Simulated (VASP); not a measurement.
LiTaO3, 10 atoms in the cell. It takes space group R3c (No. 161, trigonal). The conventional cell has a = 5.139 Å, b = 5.139 Å, c = 13.765 Å, α = 90.00°, β = 90.00°, γ = 120.00°. Li (site symmetry 3) has 6 O at 2.04 to 2.28 Å within 2.7 Å. Ta (site symmetry 3) has 6 O at 1.92 to 2.06 Å within 2.5 Å. O (site symmetry 1) has 2 Ta at 1.92 to 2.06 Å and 2 Li at 2.04 to 2.28 Å within 2.5 Å.  This cell differs from its parent crystal: atoms moved along the polar distortion.

| Property | Result |
| --- | --- |
| Program | VASP 6.6.1 |
| Task | single point |
| Functional | LDA |
| Potentials or basis | VASP PAW LDA potentials, release 64 (Li_sv, Ta_pv, O) |
| Cutoff | 750 eV |
| k mesh | 6 × 6 × 6 |
| Occupations | gaussian, width 0.01 eV |
| Spin | no spin polarisation |
| Dipole correction | no |
| Further INCAR settings | ALGO = Normal; EDIFF = 1e-06; NBANDS = 43 |

Potentials or basis: VASP PAW LDA potentials, release 64 (Li_sv, Ta_pv, O).

Command:

```bash
$ cat potpaw_LDA.64/Li_sv/POTCAR potpaw_LDA.64/Ta_pv/POTCAR potpaw_LDA.64/O/POTCAR > POTCAR
$ mpirun -np 1 vasp_std > vasp.out
```

Hardware: 1 thread of AMD EPYC 9755 128-Core Processor, on a shared host.

Task: How long does it take, and how much memory?

Result: Wall time 11 min on 1 thread of AMD EPYC 9755 128-Core Processor, on a shared host, peak memory 0.35 GiB. Counts: scf iterations 14, k points 32.
